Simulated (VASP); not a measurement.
# BAs (F-43m) in VASP: G0W0 quasiparticle levels with PBE

Aim: the G0W0 quasiparticle levels of BAs with PBE.

Program: VASP 6.6.1. These are calculated values, not measurements. Logs are shortened: lines on timing, memory, paths and dates and some standing lists are left out, and cuts for length are marked.

## 1. The cell of the first run

It takes space group F-43m (No. 216, cubic). Conventional cell: a = 4.784 Å, b = 4.784 Å, c = 4.784 Å, α = 90.00°, β = 90.00°, γ = 90.00°. B (site symmetry -43m) has 4 As at 2.07 Å within 2.7 Å. Within 2.7 Å of As (site symmetry -43m) lie 4 B at 2.07 Å.

## 2. G0W0 quasiparticle levels, PBE

File POSCAR:

```
BAs
1.0
    0.0000000000      2.3918676041      2.3918676041
    2.3918676041      0.0000000000      2.3918676041
    2.3918676041      2.3918676041      0.0000000000
B As
1 1
Direct
    0.0000000000      0.0000000000      0.0000000000
    0.2500000000      0.2500000000      0.2500000000
```

File INCAR.step1:

```
PREC     = Accurate       # precision mode
ENCUT    = 500            # plane-wave cutoff, eV
EDIFF    = 1E-8           # SCF threshold, eV
ISMEAR   = 0              # smearing method
SIGMA    = 0.01           # smearing width, eV
LREAL    = False          # projectors in reciprocal space
LASPH    = True           # aspherical terms in the spheres
NELM     = 80             # most SCF steps
ALGO     = Normal         # electronic algorithm
LWAVE    = True           # write WAVECAR
LCHARG   = False          # write CHGCAR
GGA      = PE             # functional
```

File INCAR.step2:

```
PREC     = Accurate       # precision mode
ENCUT    = 500            # plane-wave cutoff, eV
EDIFF    = 1E-8           # SCF threshold, eV
ISMEAR   = 0              # smearing method
SIGMA    = 0.01           # smearing width, eV
LREAL    = False          # projectors in reciprocal space
LASPH    = True           # aspherical terms in the spheres
NELM     = 1              # most SCF steps
ALGO     = Exact          # electronic algorithm
LWAVE    = True           # write WAVECAR
LCHARG   = False          # write CHGCAR
GGA      = PE             # functional
NBANDS   = 40             # bands
LOPTICS  = True           # frequency-dependent dielectric function
ISTART   = 1
```

File INCAR.step3:

```
PREC     = Accurate       # precision mode
ENCUT    = 500            # plane-wave cutoff, eV
EDIFF    = 1E-8           # SCF threshold, eV
ISMEAR   = 0              # smearing method
SIGMA    = 0.01           # smearing width, eV
LREAL    = False          # projectors in reciprocal space
LASPH    = True           # aspherical terms in the spheres
ALGO     = EVGW0          # electronic algorithm
LWAVE    = False          # write WAVECAR
LCHARG   = False          # write CHGCAR
GGA      = PE             # functional
NELMGW   = 1            
NBANDS   = 40             # bands
ENCUTGW  = 150.0          # cutoff of the response function
NOMEGA   = 48             # frequency points
PRECFOCK = Fast         
ISTART   = 1            
NBANDSGW = 12
```

File KPOINTS:

```
Automatic mesh
0
Gamma
  12 12 12
```

Potentials or basis: VASP PAW PBE potentials, release 64 (B_GW, As_GW).

The run is started by

```
$ cat potpaw_PBE.64/B_GW/POTCAR potpaw_PBE.64/As_GW/POTCAR > POTCAR
$ cp INCAR.step1 INCAR
$ mpirun -np 1 vasp_std > vasp.out
$ cp INCAR.step2 INCAR
$ mpirun -np 1 vasp_std > vasp.out
$ cp INCAR.step3 INCAR
$ mpirun -np 1 vasp_std > vasp.out
```

OUTCAR:

```text
PREC = Accurate
   ENCUT = 500
   EDIFF = 1E-8
   ISMEAR = 0
   LREAL = False
   LASPH = True
   GGA = PE
   NELMGW = 1
   ENCUTGW = 150.0
   PRECFOCK = Fast
   ISTART = 1

 ion  position               nearest neighbor table
   1  0.000  0.000  0.000-   2 2.07   2 2.07   2 2.07   2 2.07
   2  0.250  0.250  0.250-   1 2.07   1 2.07   1 2.07   1 2.07

  LATTYP: Found a face centered cubic cell.
 ALAT       =     4.7837352082

  Lattice vectors:

 A1 = (   0.0000000000,   2.3918676041,   2.3918676041)
 A2 = (   2.3918676041,   0.0000000000,   2.3918676041)
 A3 = (   2.3918676041,   2.3918676041,   0.0000000000)

Analysis of symmetry for initial positions (statically):
=====================================================================
 Subroutine PRICEL returns:
 Original cell was already a primitive cell.

 Routine SETGRP: Setting up the symmetry group for a
 face centered cubic supercell.

 Subroutine GETGRP returns: Found 24 space group operations
 (whereof 24 operations were pure point group operations)
 out of a pool of 48 trial point group operations.

The static configuration has the point symmetry T_d .

Analysis of symmetry for dynamics (positions and initial velocities):
=====================================================================
 Subroutine PRICEL returns:
 Original cell was already a primitive cell.

 Routine SETGRP: Setting up the symmetry group for a
 face centered cubic supercell.

 Subroutine GETGRP returns: Found 24 space group operations
 (whereof 24 operations were pure point group operations)
 out of a pool of 48 trial point group operations.

The dynamic configuration has the point symmetry T_d .

 Subroutine INISYM returns: Found 24 space group operations
 (whereof 24 operations are pure point group operations),
 and found     1 'primitive' translations

----------------------------------------------------------------------------------------

                                     Primitive cell

  volume of cell :      27.3679

  direct lattice vectors                    reciprocal lattice vectors
     0.000000000  2.391867604  2.391867604    -0.209041671  0.209041671  0.209041671
     2.391867604  0.000000000  2.391867604     0.209041671 -0.209041671  0.209041671
     2.391867604  2.391867604  0.000000000     0.209041671  0.209041671 -0.209041671

  length of vectors
     3.382611605  3.382611605  3.382611605     0.362070795  0.362070795  0.362070795

  position of ions in fractional coordinates (direct lattice)
     0.000000000  0.000000000  0.000000000
     0.250000000  0.250000000  0.250000000

  ion indices of the primitive-cell ions
   primitive index   ion index
                 1           1
                 2           2

----------------------------------------------------------------------------------------

 KPOINTS: Automatic mesh

Automatic generation of k-mesh.
 Grid dimensions read from file:
 generate k-points for:   12   12   12

 Generating k-lattice:

  Cartesian coordinates                     Fractional coordinates (reciprocal lattice)
    -0.017420139  0.017420139  0.017420139     0.083333333  0.000000000  0.000000000
     0.017420139 -0.017420139  0.017420139     0.000000000  0.083333333  0.000000000
     0.017420139  0.017420139 -0.017420139     0.000000000  0.000000000  0.083333333

  Length of vectors
     0.030172566  0.030172566  0.030172566

  Shift w.r.t. Gamma in fractional coordinates (k-lattice)
     0.000000000  0.000000000  0.000000000

 Subroutine IBZKPT returns following result:
 ===========================================

 Found     72 irreducible k-points:

 Following reciprocal coordinates:
            Coordinates               Weight
  0.000000  0.000000  0.000000      1.000000
  0.083333  0.000000  0.000000      8.000000
  0.166667  0.000000  0.000000      8.000000
  0.250000  0.000000  0.000000      8.000000
  0.333333  0.000000  0.000000      8.000000
  0.416667  0.000000  0.000000      8.000000
[... 16 lines left out ...]
  0.500000  0.166667  0.000000     24.000000
 -0.416667  0.166667  0.000000     24.000000
 [... further k-points ...]
   k-points           NKPTS =     72   k-points in BZ     NKDIM =   1728   number of bands    NBANDS=     40
   number of dos      NEDOS =    301   number of ions     NIONS =      2
   total plane-waves  NPLWV =  21952
   dimension x,y,z NGX =    28 NGY =   28 NGZ =   28
   dimension x,y,z NGXF=    56 NGYF=   56 NGZF=   56
   ions per type =               1   1
   NGX,Y,Z   is equivalent  to a cutoff of  13.76, 13.76, 13.76 a.u.
   NGXF,Y,Z  is equivalent  to a cutoff of  27.52, 27.52, 27.52 a.u.
 SYSTEM =  unknown system
   PREC   = accura    normal or accurate (medium, high low for compatibility)
   ISTART =      1    job   : 0-new  1-cont  2-samecut
   ICHARG =      0    charge: 1-file 2-atom 10-const
   ISPIN  =      1    spin polarized calculation?
   LNONCOLLINEAR =      F non collinear calculations
   LSORBIT =      F    spin-orbit coupling
   LASPH  =      T    aspherical Exc in radial PAW
   ENCUT  =  500.0 eV  36.75 Ry    6.06 a.u.   6.17  6.17  6.17*2*pi/ulx,y,z
   NELM   =     60;   NELMIN=  2; NELMDL=  0     # of ELM steps
   EDIFF  = 0.1E-07   stopping-criterion for ELM
   LREAL  =      F    real-space projection
   EDIFFG = 0.1E-06   stopping-criterion for IOM
   NSW    =      0    number of steps for IOM
   IBRION =     -1    ionic relax: 0-MD 1-quasi-New 2-CG
   NFREE  =      0    steps in history (QN), initial steepest desc. (CG)
   ISIF   =      0    stress and relaxation
   ISYM   =      3    0-nonsym 1-usesym 2-fastsym
   POTIM  = 0.5000    time-step for ionic-motion
   TEBEG  =    0.0;   TEEND  =   0.0 temperature during run
   PSTRESS=    0.0 pullay stress
   NELECT =       8.0000    total number of electrons
   NUPDOWN=      -1.0000    fix difference up-down
   EMIN   =  10.00;   EMAX   =-10.00  energy-range for DOS
   EFERMI =   0.00;   METHOD = LEGACY
   ISMEAR =     0;   SIGMA  =   0.01  broadening in eV -4-tet -1-fermi 0-gaus
   EFERMI_NEDOS =   21; number of points for ismear=-14 and -15
   IALGO  =     38    algorithm
   IMIX   =      4    mixing-type and parameters
     AMIX     =   0.40;   BMIX     =  1.00
     AMIX_MAG =   1.60;   BMIX_MAG =  1.00
  volume/ion in A,a.u.               =      13.68        92.34
  Fermi-wavevector in a.u.,A,eV,Ry     =   1.086487  2.053162 16.061039  1.180453
  Thomas-Fermi vector in A             =   2.222624
   LORBIT       =      0    0 simple, 1 ext, 2 COOP (PROOUT), +10 PAW based schemes
   GGA     = PE    functional components
   LHFCALC =     T    Hartree Fock is set to
   PRECFOCK=fast      Normal, Fast or Accurate (Low or Medium for compatibility)
   ENCUT4O =  -1.0   cutoff for four orbital integrals eV
   NKREDX  =     1    reduce k-point grid by
   NKREDY  =     1    reduce k-point grid by
   NKREDZ  =     1    reduce k-point grid by
   AEXX    =    1.0000 exact exchange contribution
   HFSCREEN=    0.0000 screening length (either q_TF or 0.3 A-1)
   HFSCREENC=   0.0000 screening length for correlation (either q_TF or 0.3 A-1)
   ENCUTFOCK=  -1.0 apply spherical cutoff to Coloumb kernel
   IVDW    =     0    specifies the selected vdW correction
   LEPSILON=     F    determine dielectric tensor
   LRPA    =     F    only Hartree local field effects (RPA)
   LRPAFORCE           =     F    calculate RPA forces
   ENCUTGW             = 150.0    cutoff for response function in eV
   ENCUTGWSOFT         = 120.0    soft cutoff for Coulomb kernel in GW response function in eV
   ENCUTLF             =  -1.0    cutoff for local field effects
   NELMGW              =     1    number of iterations in solving QP/BSE equation
   NELMHF              =     1    number of iterations in the inner HF iteration
   NKREDLFX            =     1    NKREDLFY  =   1   NKREDLFZ  =   1
 non-spin polarized calculation
 Gauss-broadening in eV      SIGMA  =   0.01
  energy-cutoff  :      500.00
  volume of cell :       27.37
 maximum number of plane-waves:       725
 NGX is ok and might be reduce to    28
  NGX = 16; NGY = 16; NGZ = 16
   NGX = 13   NGY = 13   NGZ = 13
 maximum number of plane-waves:       125

 QP shifts <psi_nk| G(iteration)W_0 |psi_nk>: iteration 1
 for sc-GW calculations column KS-energies equals QP-energies in previous step
 and V_xc(KS)=  KS-energies - (<T + V_ion + V_H > + <T+V_H+V_ion>^1  + <V_x>^1)

 k-point   1 :       0.0000    0.0000    0.0000
  band No.  KS-energies  QP-energies   sigma(KS)   V_xc(KS)     V^pw_x(r,r')   Z            occupation Imag(sigma)

      1      -9.2490      -9.8226     -12.4682     -11.6461     -19.5849       0.6977       2.0000       1.2534
      2       6.1166       5.9108     -12.8359     -12.5753     -13.8302       0.7898       2.0000       0.0433
      3       6.1166       5.9108     -12.8359     -12.5753     -13.8302       0.7898       2.0000       0.0433
      4       6.1166       5.9108     -12.8359     -12.5753     -13.8302       0.7898       2.0000       0.0433
      5       9.3874       9.9864     -10.6149     -11.3761      -6.8393       0.7868       0.0000      -0.0823
      6       9.3874       9.9864     -10.6149     -11.3761      -6.8393       0.7868       0.0000      -0.0823
      7       9.3874       9.9864     -10.6149     -11.3761      -6.8393       0.7868       0.0000      -0.0823
      8      10.7230      11.6096     -11.4487     -12.6107      -6.7765       0.7630       0.0000      -0.1148
      9      15.6656      15.9232      -8.6029      -8.9323      -3.1251       0.7822       0.0000      -0.2783
     10      19.0522      19.4441      -9.8935     -10.3952      -4.3906       0.7812       0.0000      -0.3726
     11      19.0522      19.4441      -9.8935     -10.3952      -4.3906       0.7812       0.0000      -0.3726
     12      20.4676      20.7733      -8.6379      -9.0301      -2.5286       0.7794       0.0000      -0.5113

 k-point   2 :       0.0833    0.0000    0.0000
  band No.  KS-energies  QP-energies   sigma(KS)   V_xc(KS)     V^pw_x(r,r')   Z            occupation Imag(sigma)
[... 353 lines left out ...]
      1      -6.0953      -6.5355     -12.7480     -12.1395     -18.7017       0.7233       2.0000       0.8248
      2      -2.2538      -2.7864     -12.1431     -11.4056     -16.6419       0.7221       2.0000       0.3846
      3       2.1750       1.7597     -12.3366     -11.7914     -14.7714       0.7617       2.0000       0.1034
      4       3.7841       3.4477     -12.5824     -12.1485     -14.4642       0.7753       2.0000       0.0701
      5       9.3385       9.8390     -10.2398     -10.8752      -6.1462       0.7876       0.0000      -0.0900
      6      11.6338      12.2262     -10.5479     -11.3167      -5.8131       0.7705       0.0000      -0.1331
      7      12.1463      12.7484     -10.3945     -11.1772      -5.5395       0.7692       0.0000      -0.1479
      8      15.3084      15.9456     -10.5020     -11.3586      -4.4135       0.7438       0.0000      -0.3208
      9      17.6537      18.0546      -9.6963     -10.2189      -3.8292       0.7670       0.0000      -0.3974
     10      18.9932      19.3975      -9.8285     -10.3503      -3.9023       0.7749       0.0000      -0.4881
     11      20.5647      20.9398      -9.1987      -9.6851      -3.0386       0.7711       0.0000      -0.5739
     12      22.9473      23.6502     -10.6391     -11.5815      -3.5655       0.7458       0.0000      -0.9288

 [... further k-points ...]
```

It took 65 min on 1 thread of Intel Xeon Platinum 8488C (Sapphire Rapids), shared host; peak memory 2.1 GiB.

Results:

```yaml
Quasiparticle_gap: 1.70 eV
Least_direct_quasiparticle_gap: 4.08 eV
Band_gap_of_the_starting_levels_on_the_mesh: 1.19 eV
Least_direct_gap_of_the_starting_levels_on_the_mesh: 3.27 eV
```

Caveat: bands, screening cutoff and mesh are small and nothing is extrapolated, so the quasiparticle values aren't converged.
